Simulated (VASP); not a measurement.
## GeSe2: single point with PBE+D3(BJ)

System: GeSe2, a slab with vacuum.

```
Ge Se
1.0
     3.63681    0.00000    0.00000
    -1.81840    3.14957    0.00000
     0.00000    0.00000   32.00000
Ge Se
1 2
Direct
  0.00000 0.00000 0.50000
  0.33333 0.66667 0.55183
  0.33333 0.66667 0.44817
```

This cell differs from its parent crystal: biaxial strain +0.040, then relaxed in part.

```yaml
Program: VASP 6.6.1
Task: single point
Functional: PBE
Dispersion: D3(BJ)
Potentials_or_basis: VASP PAW PBE potentials, release 64 (Ge_d, Se)
Cutoff: 410 eV
k_mesh: 12 × 12 × 1
Occupations: gaussian, width 0.1 eV
Spin: no spin polarisation
Dipole_correction: yes
Further_INCAR_settings: ALGO = Normal; EDIFF = 1e-06; NBANDS = 20; NELMDL = -8
```

```
Largest force              : 0.015 eV/Å
Band gap on the k mesh     : zero (bands 13 and 14 overlap by 0.74 eV)
Dispersion energy per atom : -0.238 eV
```

Forces in eV/Å, atoms in the order of the input:
```
Ge   0.000  0.000  0.000
Se   0.000  0.000  0.015
Se   0.000  0.000 -0.015
```

Levels at points of the mesh, in eV from the Fermi level:
```
           k point  band 9  band 10  band 11  band 12  band 13  band 14  band 15  band 16  band 17  band 18
(0.00, 0.00, 0.00)   -1.81    -0.68    -0.68     0.34     0.41     0.41     3.68     3.68     3.78     5.14
(0.50, 0.00, 0.00)   -4.33    -3.98    -2.28    -0.55    -0.51    -0.31     2.47     3.74     4.68     7.11
```

It took 120 s on 1 thread of Intel(R) Xeon(R) Processor (Emerald Rapids), with other jobs on the host, peak memory 0.39 GiB.

Caveat: the cell differs from its parent crystal (biaxial strain +0.040, then relaxed in part).
